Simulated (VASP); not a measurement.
# OH2 in VASP: single point with PBE+D3(BJ)

Aim: the single point of OH2 with PBE+D3(BJ).

All numbers are computed with VASP 6.6.1; they aren't measurements. Logs are shortened: lines on timing, memory, paths and dates and some standing lists are left out, and cuts for length are marked.

## (1) The cell of the first run

The cell holds a molecule in a box, 3 atoms: a = 11.000 Å, b = 11.500 Å, c = 12.000 Å, α = 90.00°, β = 90.00°, γ = 90.00°.

## (2) Single point, PBE+D3(BJ)

Input file INCAR:

```
SYSTEM = H2O
ALGO = Normal
EDIFF = 1E-6
ENCUT = 520
GGA = PE
GGA_COMPAT = .False.
ISIF = 2
ISMEAR = 0
IVDW = 12
LASPH = .True.
LCHARG = .False.
LREAL = .False.
LWAVE = .False.
NBANDS = 11
NELM = 120
NELMDL = -8
PREC = Accurate
SIGMA = 0.01
```

Input file KPOINTS:

```
k-points
0
Gamma
  1 1 1
  0 0 0
```

Input file POSCAR:

```
H2O
1.0
   11.0000000000      0.0000000000      0.0000000000
    0.0000000000     11.5000000000      0.0000000000
    0.0000000000      0.0000000000     12.0000000000
O H
1 2
Direct
    0.5000000000      0.5000000000      0.5248667963
    0.5000000000      0.5664497102      0.4751434977
    0.5000000000      0.4335502898      0.4751434977
```

Potentials or basis: VASP PAW PBE potentials, release 64 (O, H).

Run with:

```sh
$ cat potpaw_PBE.64/O/POTCAR potpaw_PBE.64/H/POTCAR > POTCAR
$ mpirun -np 1 vasp_gam > vasp.out
```

OUTCAR:

```text
SYSTEM = H2O
   EDIFF = 1E-6
   ENCUT = 520
   GGA = PE
   ISIF = 2
   ISMEAR = 0
   IVDW = 12
   LASPH = .True.
   LREAL = .False.
   NELM = 120
   NELMDL = -8
   PREC = Accurate
 IVDW          = 12

 ion  position               nearest neighbor table
   1  0.500  0.500  0.525-   2 0.97   3 0.97
   2  0.500  0.566  0.475-   1 0.97
   3  0.500  0.434  0.475-   1 0.97

  LATTYP: Found a simple orthorhombic cell.
 ALAT       =    11.0000000000
 B/A-ratio  =     1.0454545455
 C/A-ratio  =     1.0909090909

  Lattice vectors:

 A1 = (  11.0000000000,   0.0000000000,   0.0000000000)
 A2 = (   0.0000000000,  11.5000000000,   0.0000000000)
 A3 = (   0.0000000000,   0.0000000000,  12.0000000000)

Analysis of symmetry for initial positions (statically):
=====================================================================
 Subroutine PRICEL returns:
 Original cell was already a primitive cell.

 Routine SETGRP: Setting up the symmetry group for a
 simple orthorhombic supercell.

 Subroutine GETGRP returns: Found  4 space group operations
 (whereof  4 operations were pure point group operations)
 out of a pool of  8 trial point group operations.

The static configuration has the point symmetry C_2v.

Analysis of symmetry for dynamics (positions and initial velocities):
=====================================================================
 Subroutine PRICEL returns:
 Original cell was already a primitive cell.

 Routine SETGRP: Setting up the symmetry group for a
 simple orthorhombic supercell.

 Subroutine GETGRP returns: Found  4 space group operations
 (whereof  4 operations were pure point group operations)
 out of a pool of  8 trial point group operations.

The dynamic configuration has the point symmetry C_2v.

 Subroutine INISYM returns: Found  4 space group operations
 (whereof  4 operations are pure point group operations),
 and found     1 'primitive' translations

----------------------------------------------------------------------------------------

                                     Primitive cell

  volume of cell :    1518.0000

  direct lattice vectors                    reciprocal lattice vectors
    11.000000000  0.000000000  0.000000000     0.090909091  0.000000000  0.000000000
     0.000000000 11.500000000  0.000000000     0.000000000  0.086956522  0.000000000
     0.000000000  0.000000000 12.000000000     0.000000000  0.000000000  0.083333333

  length of vectors
    11.000000000 11.500000000 12.000000000     0.090909091  0.086956522  0.083333333

  position of ions in fractional coordinates (direct lattice)
     0.500000000  0.500000000  0.524866796
     0.500000000  0.566449710  0.475143498
     0.500000000  0.433550290  0.475143498

  ion indices of the primitive-cell ions
   primitive index   ion index
                 1           1
                 2           2
                 3           3

----------------------------------------------------------------------------------------

 KPOINTS: k-points

Automatic generation of k-mesh.
 Grid dimensions read from file:
 generate k-points for:    1    1    1

 Generating k-lattice:

  Cartesian coordinates                     Fractional coordinates (reciprocal lattice)
     0.090909091  0.000000000  0.000000000     1.000000000  0.000000000  0.000000000
     0.000000000  0.086956522  0.000000000     0.000000000  1.000000000  0.000000000
     0.000000000  0.000000000  0.083333333     0.000000000  0.000000000  1.000000000

  Length of vectors
     0.090909091  0.086956522  0.083333333

  Shift w.r.t. Gamma in fractional coordinates (k-lattice)
     0.000000000  0.000000000  0.000000000

 Subroutine IBZKPT returns following result:
 ===========================================

 Found      1 irreducible k-points:

 Following reciprocal coordinates:
            Coordinates               Weight
  0.000000  0.000000  0.000000      1.000000
   k-points           NKPTS =      1   k-points in BZ     NKDIM =      1   number of bands    NBANDS=     11
   number of dos      NEDOS =    301   number of ions     NIONS =      3
   total plane-waves  NPLWV = 680400
   dimension x,y,z NGX =    84 NGY =   90 NGZ =   90
   dimension x,y,z NGXF=   168 NGYF=  180 NGZF=  180
   ions per type =               1   2
   NGX,Y,Z   is equivalent  to a cutoff of  12.70, 13.01, 12.47 a.u.
   NGXF,Y,Z  is equivalent  to a cutoff of  25.39, 26.02, 24.94 a.u.
 SYSTEM =  H2O
   PREC   = accura    normal or accurate (medium, high low for compatibility)
   ISTART =      0    job   : 0-new  1-cont  2-samecut
   ICHARG =      2    charge: 1-file 2-atom 10-const
   ISPIN  =      1    spin polarized calculation?
   LNONCOLLINEAR =      F non collinear calculations
   LSORBIT =      F    spin-orbit coupling
   LASPH  =      T    aspherical Exc in radial PAW
   ENCUT  =  520.0 eV  38.22 Ry    6.18 a.u.  20.45 21.38 22.31*2*pi/ulx,y,z
   NELM   =    120;   NELMIN=  2; NELMDL= -8     # of ELM steps
   EDIFF  = 0.1E-05   stopping-criterion for ELM
   LREAL  =      F    real-space projection
   EDIFFG = 0.1E-04   stopping-criterion for IOM
   NSW    =      0    number of steps for IOM
   IBRION =     -1    ionic relax: 0-MD 1-quasi-New 2-CG
   NFREE  =      0    steps in history (QN), initial steepest desc. (CG)
   ISIF   =      2    stress and relaxation
   ISYM   =      2    0-nonsym 1-usesym 2-fastsym
   POTIM  = 0.5000    time-step for ionic-motion
   TEBEG  =    0.0;   TEEND  =   0.0 temperature during run
   PSTRESS=    0.0 pullay stress
   NELECT =       8.0000    total number of electrons
   NUPDOWN=      -1.0000    fix difference up-down
   EMIN   =  10.00;   EMAX   =-10.00  energy-range for DOS
   EFERMI =   0.00;   METHOD = LEGACY
   ISMEAR =     0;   SIGMA  =   0.01  broadening in eV -4-tet -1-fermi 0-gaus
   EFERMI_NEDOS =   21; number of points for ismear=-14 and -15
   IALGO  =     38    algorithm
   IMIX   =      4    mixing-type and parameters
     AMIX     =   0.40;   BMIX     =  1.00
     AMIX_MAG =   1.60;   BMIX_MAG =  1.00
  volume/ion in A,a.u.               =     506.00      3414.66
  Fermi-wavevector in a.u.,A,eV,Ry     =   0.284892  0.538369  1.104299  0.081164
  Thomas-Fermi vector in A             =   1.138136
   LORBIT       =      0    0 simple, 1 ext, 2 COOP (PROOUT), +10 PAW based schemes
   GGA     = PE    functional components
   LHFCALC =     F    Hartree Fock is set to
   AEXX    =    0.0000 exact exchange contribution
   IVDW    =    12    specifies the selected vdW correction
   LEPSILON=     F    determine dielectric tensor
   LRPA    =     F    only Hartree local field effects (RPA)
 non-spin polarized calculation
 Gauss-broadening in eV      SIGMA  =   0.01
  energy-cutoff  :      520.00
  volume of cell :     1518.00
 maximum number of plane-waves:     20458
 NGX is ok and might be reduce to    84

 number of electron       8.0000005 magnetization

 Free energy of the ion-electron system (eV)
  ---------------------------------------------------
  ext. energy  EPLUGINS =         0.00000000
  ---------------------------------------------------
  free energy    TOTEN  =       -14.23260637 eV

  energy without entropy =      -14.23260637  energy(sigma->0) =      -14.23260637

 E-fermi :  -7.0409     XC(G=0):  -0.3730

 val. band max:       -7.1589064866   @ k =   0.0000   0.0000   0.0000
 cond. band min:      -0.9586601470   @ k =   0.0000   0.0000   0.0000
 fundamental gap:      6.2002463395
 Fermi energy:        -7.0408945876

 k-point     1 :       0.0000    0.0000    0.0000
  band No.  band energies     occupation
      1     -25.2655      2.00000
      2     -13.0255      2.00000
      3      -9.2339      2.00000
      4      -7.1589      2.00000
      5      -0.9587      0.00000
      6       0.3140      0.00000
      7       0.5688      0.00000
      8       0.8178      0.00000
      9       0.9380      0.00000
     10       1.0162      0.00000
     11       1.0865      0.00000

------------------------ aborting loop because EDIFF is reached ----------------------------------------

 Edisp (eV)   -0.00983

 E8    (eV) :    -0.0023

  FORCE on cell =-STRESS in cart. coord.  units (eV):
  Direction    XX          YY          ZZ          XY          YZ          ZX
  --------------------------------------------------------------------------------------
  -------------------------------------------------------------------------------------
  Total      -0.05699     0.13687    -0.01715     0.00000     0.00000     0.00000
  in kB      -0.06015     0.14446    -0.01810     0.00000     0.00000     0.00000
  external pressure =        0.02 kB  Pullay stress =        0.00 kB

 VOLUME and BASIS-vectors are now :
 -----------------------------------------------------------------------------
  energy-cutoff  :      520.00
  volume of cell :     1518.00
      direct lattice vectors                 reciprocal lattice vectors
    11.000000000  0.000000000  0.000000000     0.090909091  0.000000000  0.000000000
     0.000000000 11.500000000  0.000000000     0.000000000  0.086956522  0.000000000
     0.000000000  0.000000000 12.000000000     0.000000000  0.000000000  0.083333333

 POSITION                                       TOTAL-FORCE (eV/Angst)
 -----------------------------------------------------------------------------------
      5.50000      5.75000      6.29840         0.000000      0.000000      0.088057
      5.50000      6.51417      5.70172         0.000000      0.125085     -0.044028
      5.50000      4.98583      5.70172         0.000000     -0.125085     -0.044028
 -----------------------------------------------------------------------------------
    total drift:                                0.000000      0.000000      0.000009

  FREE ENERGIE OF THE ION-ELECTRON SYSTEM (eV)
  ---------------------------------------------------
  free  energy   TOTEN  =       -14.2424396006 eV

  energy  without entropy=      -14.2424396006  energy(sigma->0) =      -14.24243960
```

Wall time 91 s (1 thread of Intel Xeon 8481C, shared host); peak memory 1.1 GiB.

What came out:

| Property | Result |
| --- | --- |
| Free energy | -14.2424 eV |
| Largest force | 0.133 eV/Å |
| Gap between the frontier levels | 6.20 eV |
| Dispersion energy per atom | -0.003 eV |

Forces in eV/Å, atoms in the order of the input:
```
O    0.000  0.000  0.088
H    0.000  0.125 -0.044
H    0.000 -0.125 -0.044
```
